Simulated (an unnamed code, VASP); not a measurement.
Ge3F2 in VASP and in the unnamed code

```xyz
5
Lattice="3.1422 0.0000 0.0000 -1.5711 2.7212 0.0000 0.0000 0.0000 7.7608" Properties=species:S:1:pos:R:3 pbc="T T T"
Ge    0.0000    1.8141    6.4689
Ge    1.5711    0.9071    1.2919
Ge    0.0000    0.0000    3.8804
F     0.0000    1.8141    2.5861
F     1.5711    0.9071    5.1746
```

Alike in both runs: task relaxation of cell and atoms; functional PBE; k mesh 6 × 6 × 2; occupations gaussian, width 0.1 eV; no spin polarisation.

|  | VASP | unnamed code |
| --- | --- | --- |
| version | VASP 6.6.1 | unnamed code |
| potentials or method | VASP PAW PBE potentials, release 64 (Ge_d, F), cutoff 600 eV | scalar-relativistic, plane waves, PAW |
| valence electrons in the cell | 56 | 56 |

VASP gave:

```
gap on the k mesh at the Fermi level, each at its own relaxed structure (eV)  : none
relaxed volume (Å³/atom)                                                      : 19.23
relaxed length of the cell vector where the two differ most in proportion (Å) : 9.662
```

What did the unnamed code give for the same quantities?

gap on the k mesh at the Fermi level, each at its own relaxed structure (eV): none; relaxed volume (Å³/atom): 22.36; relaxed length of the cell vector where the two differ most in proportion (Å): 11.739.

A gap of «none» marks a metal or a gap that the smearing closes. One of these differences is far larger than is usual between the two programs; its cause wasn't traced.

The k mesh is coarse, so the values compare programs but aren't converged. Noted on VASP's run: the volume moved by over 15 %.

Time and hardware:

|  | VASP | unnamed code |
| --- | --- | --- |
| wall time | not given | 59 s |
| run on | 1 core | 1 thread |
| processor | Intel Xeon Platinum 8175M (Skylake/Cascade Lake) | Arm Neoverse V2 |
| launch command | `mpirun -np 1 vasp_std > vasp.out` | `dft run input.yaml --threads 1 --pin off --max-ram 2048MiB --backend cpu --events-out ev --progress --plain --runs-dir out` |

Each run was timed once on a shared host, so it is rough. The unnamed code's time covers its whole relaxation, of 25 steps. The unnamed code was a development build.
